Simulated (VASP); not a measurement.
Write the native input for VASP 6.6.1 that does the following.

| Quantity | Value |
| --- | --- |
| Task | single point |
| Functional | PBEsol |
| Potentials or basis | VASP PAW PBE potentials, release 64 (Ga_d) |
| Cutoff | 500 eV |
| k mesh | 18 × 18 × 16 |
| Occupations | gaussian, width 0.15 eV |
| Spin | no spin polarisation |
| Dipole correction | no |
| Further INCAR settings | ALGO = Normal; EDIFF = 1e-06; NBANDS = 20 |

The structure of Ga lies in POSCAR:

```
Ga
1.0
    1.5225000000     -4.2682500000      0.0000000000
    1.5225000000      4.2682500000      0.0000000000
    0.0000000000      0.0000000000      3.0907500000
Ga
2
Direct
    0.8670000000      0.1330000000      0.2500000000
    0.1330000000      0.8670000000      0.7500000000
```

This cell differs from its parent crystal: strain +0.050 along x and y, -0.025 along z.

The input as run:

INCAR

```
SYSTEM = Ga
ALGO     = Normal         ! electronic algorithm
EDIFF    = 1E-6           ! SCF threshold, eV
ENCUT    = 500            ! plane-wave cutoff, eV
GGA      = PS             ! functional
GGA_COMPAT= .FALSE.      
ISIF     = 2              ! what is computed and relaxed
ISMEAR   = 0              ! smearing method
LASPH    = .TRUE.         ! aspherical terms in the spheres
LCHARG   = .FALSE.        ! write CHGCAR
LREAL    = .FALSE.        ! projectors in reciprocal space
LWAVE    = .FALSE.        ! write WAVECAR
NBANDS   = 20             ! bands
NELM     = 120            ! most SCF steps
PREC     = Accurate       ! precision mode
SIGMA    = 0.15           ! smearing width, eV
```

KPOINTS

```
k-points
0
G
  18 18 16
  0 0 0
```

Potentials or basis: VASP PAW PBE potentials, release 64 (Ga_d).

Command:

```console
$ cat potpaw_PBE.64/Ga_d/POTCAR > POTCAR
$ mpirun -np 1 vasp_std > vasp.out
```

Results of the run:

| Property | Result |
| --- | --- |
| Pressure | -4.5 GPa |
| Largest force | 0.180 eV/Å |
| Band gap on the k mesh | zero (bands 13 and 14 overlap by 8.65 eV) |

Caveat: the cell differs from its parent crystal (strain +0.050 along x and y, -0.025 along z); the cell stands under tension; the PAW data sets were made with another functional, which shifts forces and pressure a little.

It took 9.8 min on 1 thread of Oxide Virtual Turin-like Processor, with other jobs on the host, peak memory 0.54 GiB.
